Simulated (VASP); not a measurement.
# AlN (I-4m2) in VASP: a series of runs, part 2 of 2

VASP 6.6.1. Earlier steps stand in the parts before.

## (4) Single point, PBE

INCAR

```
SYSTEM = AlN
  ALGO = Normal
  EDIFF = 1E-6
  ENCUT = 600
  GGA = PE
  GGA_COMPAT = .FALSE.
  ISIF = 2
  ISMEAR = 0
  ISYM = 0
  LASPH = .TRUE.
  LCHARG = .FALSE.
  LREAL = .FALSE.
  LWAVE = .FALSE.
  NBANDS = 11
  NELM = 120
  PREC = Accurate
  SIGMA = 0.05
```

KPOINTS

```
k-points
0
G
  10 10 10
  0 0 0
```

POSCAR

```
AlN
1.0
    0.0000000000      2.2636360249      2.0825451429
    2.2636360249      0.0000000000      2.0825451429
    2.2636360249      2.2636360249      0.0000000000
Al N
1 1
Direct
    0.0000000000      0.0000000000      0.0000000000
    0.7500000000      0.7500000000      0.7500000000
```

Potentials or basis: VASP PAW PBE potentials, release 64 (Al, N).

Launch:

```console
cat potpaw_PBE.64/Al/POTCAR potpaw_PBE.64/N/POTCAR > POTCAR
mpirun -np 1 vasp_std > vasp.out
```

OUTCAR:

```text
SYSTEM = AlN
   EDIFF = 1E-6
   ENCUT = 600
   GGA = PE
   ISIF = 2
   ISMEAR = 0
   ISYM = 0
   LASPH = .TRUE.
   LREAL = .FALSE.
   NELM = 120
   PREC = Accurate

 ion  position               nearest neighbor table
   1  0.000  0.000  0.000-   2 1.91   2 1.91   2 1.91   2 1.91
   2  0.750  0.750  0.750-   1 1.91   1 1.91   1 1.91   1 1.91

IMPORTANT INFORMATION: All symmetrisations will be switched off!
NOSYMM: (Re-)initialisation of all symmetry stuff for point group C_1.

----------------------------------------------------------------------------------------

                                     Primitive cell

  volume of cell :      21.3421

  direct lattice vectors                    reciprocal lattice vectors
     0.000000000  2.263636025  2.082545143    -0.220883567  0.220883567  0.240090834
     2.263636025  0.000000000  2.082545143     0.220883567 -0.220883567  0.240090834
     2.263636025  2.263636025  0.000000000     0.220883567  0.220883567 -0.240090834

  length of vectors
     3.075880740  3.075880740  3.201264767     0.393983133  0.393983133  0.393983133

  position of ions in fractional coordinates (direct lattice)
     0.000000000  0.000000000  0.000000000
     0.750000000  0.750000000  0.750000000

  ion indices of the primitive-cell ions
   primitive index   ion index
                 1           1
                 2           2

----------------------------------------------------------------------------------------

 KPOINTS: k-points

Automatic generation of k-mesh.
 Grid dimensions read from file:
 generate k-points for:   10   10   10

 Generating k-lattice:

  Cartesian coordinates                     Fractional coordinates (reciprocal lattice)
    -0.022088357  0.022088357  0.024009083     0.100000000  0.000000000  0.000000000
     0.022088357 -0.022088357  0.024009083     0.000000000  0.100000000  0.000000000
     0.022088357  0.022088357 -0.024009083     0.000000000  0.000000000  0.100000000

  Length of vectors
     0.039398313  0.039398313  0.039398313

  Shift w.r.t. Gamma in fractional coordinates (k-lattice)
     0.000000000  0.000000000  0.000000000

 Subroutine IBZKPT returns following result:
 ===========================================

 Found    504 irreducible k-points:

 Following reciprocal coordinates:
            Coordinates               Weight
  0.000000  0.000000  0.000000      1.000000
  0.100000  0.000000  0.000000      2.000000
  0.000000  0.000000 -0.100000      2.000000
  0.000000  0.100000  0.000000      2.000000
  0.100000  0.100000  0.100000      2.000000
  0.200000  0.000000  0.000000      2.000000
[... 16 lines left out ...]
  0.200000  0.100000  0.000000      2.000000
  0.100000  0.100000 -0.100000      2.000000
 [... further k-points ...]
   k-points           NKPTS =    504   k-points in BZ     NKDIM =    504   number of bands    NBANDS=     11
   number of dos      NEDOS =    301   number of ions     NIONS =      2
   total plane-waves  NPLWV =  21952
   dimension x,y,z NGX =    28 NGY =   28 NGZ =   28
   dimension x,y,z NGXF=    56 NGYF=   56 NGZF=   56
   ions per type =               1   1
   NGX,Y,Z   is equivalent  to a cutoff of  15.13, 15.13, 14.54 a.u.
   NGXF,Y,Z  is equivalent  to a cutoff of  30.27, 30.27, 29.08 a.u.
 SYSTEM =  AlN
   PREC   = accura    normal or accurate (medium, high low for compatibility)
   ISTART =      0    job   : 0-new  1-cont  2-samecut
   ICHARG =      2    charge: 1-file 2-atom 10-const
   ISPIN  =      1    spin polarized calculation?
   LNONCOLLINEAR =      F non collinear calculations
   LSORBIT =      F    spin-orbit coupling
   LASPH  =      T    aspherical Exc in radial PAW
   ENCUT  =  600.0 eV  44.10 Ry    6.64 a.u.   6.14  6.14  6.39*2*pi/ulx,y,z
   NELM   =    120;   NELMIN=  2; NELMDL= -5     # of ELM steps
   EDIFF  = 0.1E-05   stopping-criterion for ELM
   LREAL  =      F    real-space projection
   EDIFFG = 0.1E-04   stopping-criterion for IOM
   NSW    =      0    number of steps for IOM
   IBRION =     -1    ionic relax: 0-MD 1-quasi-New 2-CG
   NFREE  =      0    steps in history (QN), initial steepest desc. (CG)
   ISIF   =      2    stress and relaxation
   ISYM   =      0    0-nonsym 1-usesym 2-fastsym
   POTIM  = 0.5000    time-step for ionic-motion
   TEBEG  =    0.0;   TEEND  =   0.0 temperature during run
   PSTRESS=    0.0 pullay stress
   NELECT =       8.0000    total number of electrons
   NUPDOWN=      -1.0000    fix difference up-down
   EMIN   =  10.00;   EMAX   =-10.00  energy-range for DOS
   EFERMI =   0.00;   METHOD = LEGACY
   ISMEAR =     0;   SIGMA  =   0.05  broadening in eV -4-tet -1-fermi 0-gaus
   EFERMI_NEDOS =   21; number of points for ismear=-14 and -15
   IALGO  =     38    algorithm
   IMIX   =      4    mixing-type and parameters
     AMIX     =   0.40;   BMIX     =  1.00
     AMIX_MAG =   1.60;   BMIX_MAG =  1.00
  volume/ion in A,a.u.               =      10.67        72.01
  Fermi-wavevector in a.u.,A,eV,Ry     =   1.180390  2.230614 18.957286  1.393321
  Thomas-Fermi vector in A             =   2.316684
   LORBIT       =      0    0 simple, 1 ext, 2 COOP (PROOUT), +10 PAW based schemes
   GGA     = PE    functional components
   LHFCALC =     F    Hartree Fock is set to
   AEXX    =    0.0000 exact exchange contribution
   IVDW    =     0    specifies the selected vdW correction
   LEPSILON=     F    determine dielectric tensor
   LRPA    =     F    only Hartree local field effects (RPA)
 non-spin polarized calculation
 Gauss-broadening in eV      SIGMA  =   0.05
  energy-cutoff  :      600.00
  volume of cell :       21.34
 maximum number of plane-waves:       740
 NGX is ok and might be reduce to    28

 number of electron       7.9999999 magnetization

 Free energy of the ion-electron system (eV)
  ---------------------------------------------------
  ext. energy  EPLUGINS =         0.00000000
  ---------------------------------------------------
  free energy    TOTEN  =       -14.81431935 eV

  energy without entropy =      -14.81431935  energy(sigma->0) =      -14.81431935

 E-fermi :   6.2272     XC(G=0): -10.8357

 val. band max:        5.9699065888   @ k =   0.0000   0.0000   0.0000
 cond. band min:       8.8903716088   @ k =   0.5000   0.5000   0.0000
 fundamental gap:      2.9204650200
 Fermi energy:         6.2271549872

 k-point     1 :       0.0000    0.0000    0.0000
  band No.  band energies     occupation
      1      -9.0845      2.00000
      2       5.6756      2.00000
      3       5.6756      2.00000
      4       5.9699      2.00000
      5       9.7225      0.00000
      6      18.0362      0.00000
      7      18.1439      0.00000
      8      18.1439      0.00000
      9      21.9537      0.00000
     10      23.6646      0.00000
     11      23.6649      0.00000

 k-point     2 :       0.1000    0.0000    0.0000
  band No.  band energies     occupation
      1      -8.9415      2.00000
      2       4.9478      2.00000
      3       5.5988      2.00000
      4       5.8508      2.00000
      5      10.3963      0.00000
      6      17.5972      0.00000
      7      18.1662      0.00000
      8      18.3330      0.00000
      9      21.0845      0.00000
     10      22.1612      0.00000
     11      24.7414      0.00000

 k-point     3 :       0.0000    0.0000   -0.1000
  band No.  band energies     occupation
      1      -8.9415      2.00000
      2       4.9478      2.00000
      3       5.5988      2.00000
      4       5.8508      2.00000
      5      10.3963      0.00000
      6      17.5972      0.00000
      7      18.1662      0.00000
      8      18.3330      0.00000
      9      21.0845      0.00000
     10      22.1612      0.00000
     11      24.7414      0.00000
[... 267 lines left out ...]
 k-point    23 :       0.2000    0.1000    0.0000
  band No.  band energies     occupation
      1      -8.5361      2.00000
      2       3.7810      2.00000
      3       5.1754      2.00000
      4       5.4516      2.00000
      5      11.6004      0.00000
      6      16.5696      0.00000
      7      18.2038      0.00000
      8      18.4386      0.00000
      9      20.6527      0.00000
     10      22.4331      0.00000
     11      24.2488      0.00000

 k-point    24 :       0.1000    0.1000   -0.1000
  band No.  band energies     occupation
      1      -8.5361      2.00000
      2       3.7810      2.00000
      3       5.1754      2.00000
      4       5.4516      2.00000
      5      11.6004      0.00000
      6      16.5696      0.00000
      7      18.2038      0.00000
      8      18.4386      0.00000
      9      20.6527      0.00000
     10      22.4331      0.00000
     11      24.2488      0.00000

 [... further k-points ...]

------------------------ aborting loop because EDIFF is reached ----------------------------------------

  FORCE on cell =-STRESS in cart. coord.  units (eV):
  Direction    XX          YY          ZZ          XY          YZ          ZX
  --------------------------------------------------------------------------------------
  -------------------------------------------------------------------------------------
  Total       -0.5086788     -0.5086790      0.6300904     -0.0000010     -0.0000007     -0.0000004
  in kB      -38.1870963    -38.1871115     47.3015986     -0.0000748     -0.0000507     -0.0000314
  external PRESSURE =      -9.6908697 kB  Pullay stress =       0.0000000 kB

 VOLUME and BASIS-vectors are now :
 -----------------------------------------------------------------------------
  energy-cutoff  :      600.00
  volume of cell :       21.34
      direct lattice vectors                 reciprocal lattice vectors
     0.000000000  2.263636025  2.082545143    -0.220883567  0.220883567  0.240090834
     2.263636025  0.000000000  2.082545143     0.220883567 -0.220883567  0.240090834
     2.263636025  2.263636025  0.000000000     0.220883567  0.220883567 -0.240090834

 POSITION                                       TOTAL-FORCE (eV/Angst)
 -----------------------------------------------------------------------------------
      0.00000      0.00000      0.00000        -0.000000      0.000000     -0.000000
      3.39545      3.39545      3.12382         0.000000     -0.000000      0.000000
 -----------------------------------------------------------------------------------
    total drift:                                0.000000      0.000000      0.000000

  FREE ENERGIE OF THE ION-ELECTRON SYSTEM (eV)
  ---------------------------------------------------
  free  energy   TOTEN  =       -14.8143193483 eV

  energy  without entropy=      -14.8143193483  energy(sigma->0) =      -14.81431935
```

OSZICAR:

```text
N       E                     dE             d eps       ncg     rms          rms(c)
DAV:   1     0.148709018088E+02    0.14871E+02   -0.41908E+03 11144   0.689E+02
DAV:   2    -0.159651536652E+02   -0.30836E+02   -0.29560E+02 13196   0.153E+02
DAV:   3    -0.171335136249E+02   -0.11684E+01   -0.11664E+01 13826   0.288E+01
DAV:   4    -0.171399972134E+02   -0.64836E-02   -0.64829E-02 12738   0.224E+00
DAV:   5    -0.171400778463E+02   -0.80633E-04   -0.80632E-04 13659   0.245E-01    0.848E+00
DAV:   6    -0.148223749264E+02    0.23177E+01   -0.11829E+01 13748   0.180E+01    0.277E+00
DAV:   7    -0.148209232776E+02    0.14516E-02   -0.16337E-01 12510   0.320E+00    0.200E+00
DAV:   8    -0.148158629609E+02    0.50603E-02   -0.30138E-02 12258   0.174E+00    0.599E-01
DAV:   9    -0.148142734836E+02    0.15895E-02   -0.43190E-03 13686   0.421E-01    0.234E-01
DAV:  10    -0.148143120537E+02   -0.38570E-04   -0.55995E-04 12264   0.155E-01    0.204E-02
DAV:  11    -0.148143194969E+02   -0.74433E-05   -0.18621E-05 13074   0.300E-02    0.166E-02
DAV:  12    -0.148143193483E+02    0.14858E-06   -0.78617E-07  8046   0.710E-03
   1 F= -.14814319E+02 E0= -.14814319E+02  d E =-.900157E-16
```

stdout:

```text
POSCAR found type information on POSCAR AlN
 POSCAR found :  2 types and       2 ions
 scaLAPACK will be used
 LDA part: xc-table for (Slater+PW92), standard interpolation
 POSCAR, INCAR and KPOINTS ok, starting setup
 FFT: planning ... GRIDC
 FFT: planning ... GRID_SOFT
 FFT: planning ... GRID
 WAVECAR not read
 entering main loop
```

Wall time 96 s (1 thread of Intel Xeon 8259CL, shared host); peak memory 0.27 GiB.

What came out:

| Item | Value |
| --- | --- |
| Free energy | -14.8143 eV |
| Pressure | -1.0 GPa |
| Band gap on the k mesh | 2.92 eV (least direct gap 3.75 eV) |

Stress tensor (GPa, compression positive):
```
-3.82  0.00  0.00
 0.00 -3.82  0.00
 0.00  0.00  4.73
```

Levels at points of the mesh, in eV from the valence-band top:
```csv
k point,band 1,band 2,band 3,band 4,band 5,band 6,band 7,band 8
"(0.00, 0.00, 0.00)",-15.05,-0.29,-0.29,0.00,3.75,12.07,12.17,12.17
"(0.50, 0.00, 0.00)",-13.06,-5.96,-1.00,-0.38,6.73,9.54,10.06,11.84
"(0.00, 0.00, 0.50)",-13.06,-5.96,-1.00,-0.38,6.73,9.54,10.06,11.84
"(0.00, 0.50, 0.00)",-13.06,-5.96,-1.00,-0.38,6.73,9.54,10.06,11.84
"(0.50, 0.50, 0.50)",-13.06,-5.96,-1.00,-0.38,6.73,9.54,10.06,11.84
"(0.50, 0.50, 0.00)",-12.24,-4.51,-2.39,-2.39,2.92,7.39,14.34,14.78
"(0.50, 0.00, 0.50)",-12.57,-5.30,-1.72,-1.71,3.26,8.69,12.88,14.28
"(0.00, 0.50, 0.50)",-12.57,-5.30,-1.72,-1.71,3.26,8.69,12.88,14.28
```

Caveat: the stress differs along the axes, from -4 to 5 GPa. A k mesh can miss the band edges.

## (5) Overview

```tsv
cell	smearing	gap on the mesh (eV)	pressure (GPa)
a = 3.467, b = 3.467, c = 2.720 Å, angles 66.9, 66.9, 46.2°, 2 atoms	gaussian 0.05 eV	none	-4.1
a = 3.308, b = 3.308, c = 2.853 Å, angles 64.5, 64.5, 51.1°, 2 atoms	fermi-dirac 0.05 eV	2.20	-3.6
a = 3.076, b = 3.076, c = 3.201 Å, angles 58.6, 58.6, 62.7°, 2 atoms	gaussian 0.05 eV	2.92	-1.0
```

Alike in all rows: task single point; level PBE; potentials or basis VASP PAW PBE potentials, release 64 (Al, N); no spin polarisation; k mesh 10 × 10 × 10; cutoff (eV) 600.

Caveats: the stress differs along the axes, from -90 to 39 GPa (at least some runs); semilocal functionals underestimate gaps, and a narrow one can read as zero (at least some runs); the stress differs along the axes, from -49 to 19 GPa (at least some runs); the stress differs along the axes, from -4 to 5 GPa (at least some runs).

Total energies depend on the potentials used, so only differences within one code and one set of settings carry meaning.

The gap in the log of VASP goes by the Fermi energy; the results here count the filled bands.